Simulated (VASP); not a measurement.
A run of VASP 6.6.1 is set up as follows.

The input INCAR:

```
SYSTEM = In2B3
ALGO = Normal ; EDIFF = 1E-6
ENCUT = 500 ; GGA = PE
GGA_COMPAT = .FALSE. ; ISIF = 2
ISMEAR = 0 ; LASPH = .TRUE.
LCHARG = .FALSE. ; LREAL = .FALSE.
LWAVE = .FALSE. ; NBANDS = 26
NELM = 120 ; PREC = Accurate
SIGMA = 0.1
```

Contents of KPOINTS:

```
k-points
0
G
  6 6 6
  0 0 0
```

The input POSCAR:

```
In2B3
1.0
    1.6243991988      0.9378473147      7.5299142718
   -1.6243991988      0.9378473147      7.5299142718
    0.0000000000     -1.8756946293      7.5299142718
In B
2 3
Direct
    0.4000000000      0.4000000000      0.4000000000
    0.6000000000      0.6000000000      0.6000000000
    0.0000000000      0.0000000000      0.0000000000
    0.2095000000      0.2095000000      0.2095000000
    0.7905000000      0.7905000000      0.7905000000
```

Potentials or basis: VASP PAW PBE potentials, release 64 (In_d, B).

Launch:

```bash
$ cat potpaw_PBE.64/In_d/POTCAR potpaw_PBE.64/B/POTCAR > POTCAR
$ mpirun -np 1 vasp_std > vasp.out
```

(1) Estimate the band gap on the k mesh.

(2) Estimate the largest force.

(3) Predict the pressure.

Answers

(1) zero (an odd number of electrons rules out a gap without spin polarisation).

(2) 3.146 eV/Å.

(3) 13.5 GPa.

Caveat: the k points lie up to 0.38 Å⁻¹ apart, too coarse for converged energies and pressures of a metal; spin-orbit coupling is left out, which moves the levels of the heavy elements; an odd number of electrons without spin polarisation forces a metal; a magnetic or distorted state may lie lower.

Run time: the PBE single point behind this (5 atoms in its input) took 2.7 min (wall time) on one MPI rank of Intel Xeon 8481C. The host was shared with other jobs.
